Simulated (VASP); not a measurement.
# SiRu5 in VASP: a series of runs

SiRu5 is run at these levels: LDA; tasks: single point.

Program: VASP 6.6.1. These are calculated values, not measurements. Logs are shortened: lines on timing, memory, paths and dates and some standing lists are left out, and cuts for length are marked.

## Step 1: The cell of the first run

The cell holds a slab with vacuum, 6 atoms: a = 2.674 Å, b = 2.674 Å, c = 23.900 Å, α = 90.00°, β = 90.00°, γ = 120.00°.

## Step 2: Single point, LDA

Input file INCAR:

```
  ALGO = Normal
  DIPOL = 0.5 0.5 0.388
  EDIFF = 1E-7
  ENCUT = 520
  GGA = CA
  IDIPOL = 3
  ISIF = 2
  ISMEAR = 0
  LASPH = T
  LCHARG = F
  LDIPOL = T
  LREAL = F
  LWAVE = F
  NBANDS = 46
  NELM = 60
  PREC = Accurate
  SIGMA = 0.1
```

Input file KPOINTS:

```
k-points
0
Gamma
  12 12 1
```

Input file POSCAR:

```
SiRu5
1.0
    2.6740588505      0.0000000000      0.0000000000
   -1.3370294252      2.3158028957      0.0000000000
    0.0000000000      0.0000000000     23.8999247755
Ru Si
5 1
Direct
    0.6666666667      0.3333333333      0.1673645435
    0.3333333333      0.6666666667      0.2557907839
    0.6666666667      0.3333333333      0.3443582822
    0.3333333333      0.6666666667      0.4334512798
    0.6666666667      0.3333333333      0.5188269374
    0.8333333333      1.0000000000      0.6061308519
```

Potentials or basis: VASP PAW LDA potentials, release 64 (Ru_pv, Si).

Run with:

```console
cat potpaw_LDA.64/Ru_pv/POTCAR potpaw_LDA.64/Si/POTCAR > POTCAR
mpirun -np 1 vasp_std > vasp.out
```

OUTCAR:

```text
EDIFF = 1E-7
   ENCUT = 520
   GGA = CA
   ISIF = 2
   ISMEAR = 0
   LASPH = T
   LREAL = F
   NELM = 60
   PREC = Accurate

 ion  position               nearest neighbor table
   1  0.667  0.333  0.167-   2 2.62   2 2.62   2 2.62
   2  0.333  0.667  0.256-   1 2.62   1 2.62   1 2.62   3 2.62   3 2.62   3 2.62
   3  0.667  0.333  0.344-   2 2.62   2 2.62   2 2.62   4 2.63   4 2.63   4 2.63
   4  0.333  0.667  0.433-   5 2.56   5 2.56   5 2.56   3 2.63   3 2.63   3 2.63
   5  0.667  0.333  0.519-   6 2.40   4 2.56   4 2.56   4 2.56   6 2.63   6 2.85
   6  0.833  0.000  0.606-   5 2.40   5 2.63   5 2.85

  LATTYP: Found a hexagonal cell.
 ALAT       =     2.6740588505
 C/A-ratio  =     8.9376958817

  Lattice vectors:

 A1 = (   2.6740588505,   0.0000000000,   0.0000000000)
 A2 = (  -1.3370294252,   2.3158028957,   0.0000000000)
 A3 = (   0.0000000000,   0.0000000000,  23.8999247755)

Analysis of symmetry for initial positions (statically):
=====================================================================
 Subroutine PRICEL returns:
 Original cell was already a primitive cell.

 Routine SETGRP: Setting up the symmetry group for a
 hexagonal supercell.

 Subroutine GETGRP returns: Found  1 space group operations
 (whereof  1 operations were pure point group operations)
 out of a pool of 24 trial point group operations.

The static configuration has the point symmetry C_1 .

Analysis of symmetry for dynamics (positions and initial velocities):
=====================================================================
 Subroutine PRICEL returns:
 Original cell was already a primitive cell.

 Routine SETGRP: Setting up the symmetry group for a
 hexagonal supercell.

 Subroutine GETGRP returns: Found  1 space group operations
 (whereof  1 operations were pure point group operations)
 out of a pool of 24 trial point group operations.

The dynamic configuration has the point symmetry C_1 .

 Subroutine INISYM returns: Found  1 space group operations
 (whereof  1 operations are pure point group operations),
 and found     1 'primitive' translations

----------------------------------------------------------------------------------------

                                     Primitive cell

  volume of cell :     148.0025

  direct lattice vectors                    reciprocal lattice vectors
     2.674058850  0.000000000  0.000000000     0.373963348  0.215907840  0.000000000
    -1.337029425  2.315802896  0.000000000     0.000000000  0.431815679  0.000000000
     0.000000000  0.000000000 23.899924776     0.000000000  0.000000000  0.041841136
[... 104 lines left out ...]
   NUPDOWN=      -1.0000    fix difference up-down
   EMIN   =  10.00;   EMAX   =-10.00  energy-range for DOS
   EFERMI =   0.00;   METHOD = LEGACY
   ISMEAR =     0;   SIGMA  =   0.10  broadening in eV -4-tet -1-fermi 0-gaus
   EFERMI_NEDOS =   21; number of points for ismear=-14 and -15
   IALGO  =     38    algorithm
   IMIX   =      4    mixing-type and parameters
     AMIX     =   0.40;   BMIX     =  1.00
     AMIX_MAG =   1.60;   BMIX_MAG =  1.00
  volume/ion in A,a.u.               =      24.67       166.46
  Fermi-wavevector in a.u.,A,eV,Ry     =   1.299359  2.455432 22.971164  1.688333
  Thomas-Fermi vector in A             =   2.430628
   LORBIT       =      0    0 simple, 1 ext, 2 COOP (PROOUT), +10 PAW based schemes
   GGA     = CA    functional components
   LHFCALC =     F    Hartree Fock is set to
   AEXX    =    0.0000 exact exchange contribution
   IVDW    =     0    specifies the selected vdW correction
   LEPSILON=     F    determine dielectric tensor
   LRPA    =     F    only Hartree local field effects (RPA)
 non-spin polarized calculation
 Gauss-broadening in eV      SIGMA  =   0.10
  energy-cutoff  :      520.00
  volume of cell :      148.00
 maximum number of plane-waves:      4053
   NGX =  9   NGY =  9   NGZ = 89

 dipolmoment           0.000000      0.000000      0.096841 electrons x Angstroem

 number of electron      73.9999991 magnetization

 dipolmoment           0.000000      0.000000     -0.016384 electrons x Angstroem

 Free energy of the ion-electron system (eV)
  ---------------------------------------------------
  ext. energy  EPLUGINS =         0.00000000
  ---------------------------------------------------
  free energy    TOTEN  =       -57.64911115 eV

  energy without entropy =      -57.62348253  energy(sigma->0) =      -57.63629684

 E-fermi :   4.5132     XC(G=0):  -8.3273

 val. band max:        4.5125504268   @ k =  -0.3333   0.4167   0.0000
 cond. band min:       4.5136197102   @ k =   0.0833   0.2500   0.0000
 fundamental gap:      0.0010692834
 Fermi energy:         4.5132296158

 k-point     1 :       0.0000    0.0000    0.0000
  band No.  band energies     occupation
      1     -39.0763      2.00000
      2     -38.8065      2.00000
      3     -38.3693      2.00000
      4     -38.0908      2.00000
      5     -38.0891      2.00000
      6     -38.0468      2.00000
[... 1165 lines left out ...]
     45       6.2761      0.00000
     46       7.9396      0.00000

 [... further k-points ...]

------------------------ aborting loop because EDIFF is reached ----------------------------------------

 vacuum level on the upper side and lower side of the slab       (xc-potential included)        -0.353         0.095

  FORCE on cell =-STRESS in cart. coord.  units (eV):
  Direction    XX          YY          ZZ          XY          YZ          ZX
  --------------------------------------------------------------------------------------
  -------------------------------------------------------------------------------------
  Total       -1.5505144     -1.4386289     -0.5103354     -0.5743915     -0.5403718      1.1061287
  in kB      -16.7848440    -15.5736450     -5.5245533     -6.2179826     -5.8497077     11.9742183
  external PRESSURE =     -12.6276807 kB  Pullay stress =       0.0000000 kB

 VOLUME and BASIS-vectors are now :
 -----------------------------------------------------------------------------
  energy-cutoff  :      520.00
  volume of cell :      148.00
      direct lattice vectors                 reciprocal lattice vectors
     2.674058850  0.000000000  0.000000000     0.373963348  0.215907840  0.000000000
    -1.337029425  2.315802896  0.000000000     0.000000000  0.431815679  0.000000000
     0.000000000  0.000000000 23.899924776     0.000000000  0.000000000  0.041841136

 POSITION                                       TOTAL-FORCE (eV/Angst)
 -----------------------------------------------------------------------------------
      1.33703      0.77193      4.00000        -0.000407     -0.001501      0.773041
     -0.00000      1.54387      6.11338        -0.004292      0.010636     -0.671253
      1.33703      0.77193      8.23014        -0.000635     -0.012389     -0.055027
     -0.00000      1.54387     10.35945        -0.139413      0.033605     -0.753994
      1.33703      0.77193     12.39992        -0.233494      0.194901      0.679057
      2.22838      0.00000     14.48648         0.378241     -0.225251      0.028176
 -----------------------------------------------------------------------------------
    total drift:                                0.000107     -0.000087      0.000126

  FREE ENERGIE OF THE ION-ELECTRON SYSTEM (eV)
  ---------------------------------------------------
  free  energy   TOTEN  =       -57.6491111521 eV

  energy  without entropy=      -57.6234825268  energy(sigma->0) =      -57.63629684

 vacuum level on the upper side and lower side of the slab         9.398         9.855
```

OSZICAR:

```text
N       E                     dE             d eps       ncg     rms          rms(c)
DAV:   1     0.823327235953E+03    0.82333E+03   -0.45940E+04  7960   0.159E+03
DAV:   2    -0.340430181390E+02   -0.85737E+03   -0.82986E+03  7370   0.483E+02
DAV:   3    -0.607001560761E+02   -0.26657E+02   -0.25463E+02  8246   0.858E+01
[... 26 lines left out ...]
DAV:  30    -0.576491068995E+02   -0.83509E-05   -0.62628E-07  5928   0.312E-03    0.189E-03
DAV:  31    -0.576491100923E+02   -0.31929E-05   -0.22053E-07  4916   0.229E-03    0.866E-04
DAV:  32    -0.576491108373E+02   -0.74498E-06   -0.36254E-08  4592   0.782E-04    0.717E-04
DAV:  33    -0.576491111208E+02   -0.28349E-06   -0.15183E-08  3922   0.507E-04    0.633E-04
DAV:  34    -0.576491111521E+02   -0.31341E-07   -0.58999E-09  3812   0.397E-04
   1 F= -.57649111E+02 E0= -.57636297E+02  d E =-.256286E-01
```

stdout:

```text
POSCAR found type information on POSCAR RuSi
 POSCAR found :  2 types and       6 ions
 scaLAPACK will be used
 LDA part: xc-table for (Slater(with rela. corr.)+CA(PZ))
 , standard interpolation
 POSCAR, INCAR and KPOINTS ok, starting setup
 FFT: planning ... GRIDC
 FFT: planning ... GRID_SOFT
 FFT: planning ... GRID
 WAVECAR not read
 entering main loop
```

Run time: 11 min. Hardware: 1 thread of Intel Xeon 6975P-C (Granite Rapids), shared host; peak memory 0.48 GiB.

Results:

```
Free energy            : -57.6491 eV
Largest force          : 0.773 eV/Å
Band gap on the k mesh : zero (bands 37 and 38 overlap by 2.57 eV)
```

Forces on the atoms (eV/Å):
```
Ru   0.000 -0.002  0.773
Ru  -0.004  0.011 -0.671
Ru  -0.001 -0.012 -0.055
Ru  -0.139  0.034 -0.754
Ru  -0.233  0.195  0.679
Si   0.378 -0.225  0.028
```

Levels at points of the mesh, in eV from the Fermi level:
```tsv
k point	band 32	band 33	band 34	band 35	band 36	band 37	band 38	band 39	band 40	band 41
(0.00, 0.00, 0.00)	-2.43	-2.08	-2.03	-2.03	-1.12	-1.11	-0.51	-0.34	-0.30	0.49
(0.50, 0.00, 0.00)	-0.89	-0.80	0.37	0.68	0.73	1.45	1.55	1.68	1.82	1.91
(0.00, 0.50, 0.00)	-0.89	-0.81	0.37	0.56	0.85	1.47	1.55	1.68	1.82	1.91
(0.50, 0.50, 0.00)	-0.94	-0.80	0.34	0.45	0.95	1.45	1.55	1.69	1.82	1.92
```

## Step 3: Single point, LDA

Input file INCAR:

```
SYSTEM = SiRu5
PREC = Accurate ; ENCUT = 520
EDIFF = 1E-6 ; ISMEAR = 0
SIGMA = 0.1 ; LREAL = .False.
LASPH = .True. ; NELM = 80
ALGO = Normal ; ISIF = 2
LWAVE = .False. ; LCHARG = .False.
LDIPOL = .True. ; IDIPOL = 3
DIPOL = 0.5 0.5 0.388 ; GGA = CA
NBANDS = 46
```

Input file KPOINTS:

```
regular mesh
0
Gamma
  12 12 1
  0 0 0
```

Edit POSCAR of step 2 so:

```diff
@@ -13,2 +13,2 @@
     0.6666666667      0.3333333333      0.5188269374
-    0.8333333333      1.0000000000      0.6061308519
+    1.1666666667      0.6666666667      0.6058744226
```

Potentials or basis: VASP PAW LDA potentials, release 64 (Ru_pv, Si).

Run with:

```console
cat potpaw_LDA.64/Ru_pv/POTCAR potpaw_LDA.64/Si/POTCAR > POTCAR
mpirun -np 1 vasp_std > vasp.out
```

It took 12 min on 1 thread of Intel Xeon 6975P-C (Granite Rapids), shared host; peak memory 0.48 GiB.

The run converged. Its results:

```
Free energy            : -57.6595 eV
Largest force          : 0.791 eV/Å
Band gap on the k mesh : zero (bands 37 and 38 overlap by 2.56 eV)
```

Forces on the atoms (eV/Å):
```
Ru   0.005  0.002  0.776
Ru  -0.027 -0.009 -0.690
Ru   0.036  0.009 -0.026
Ru  -0.044 -0.064 -0.767
Ru  -0.375 -0.162  0.678
Si   0.406  0.225  0.028
```

Levels at points of the mesh, in eV from the Fermi level:
```
           k point  band 33  band 34  band 35  band 36  band 37  band 38  band 39  band 40
(0.00, 0.00, 0.00)    -2.07    -2.03    -2.03    -1.14    -1.11    -0.50    -0.37    -0.30
(0.50, 0.00, 0.00)    -0.79     0.37     0.49     0.95     1.45     1.55     1.69     1.82
(0.00, 0.50, 0.00)    -0.79     0.28     0.51     1.01     1.44     1.55     1.69     1.82
(0.50, 0.50, 0.00)    -0.77     0.32     0.48     0.99     1.43     1.55     1.69     1.82
```
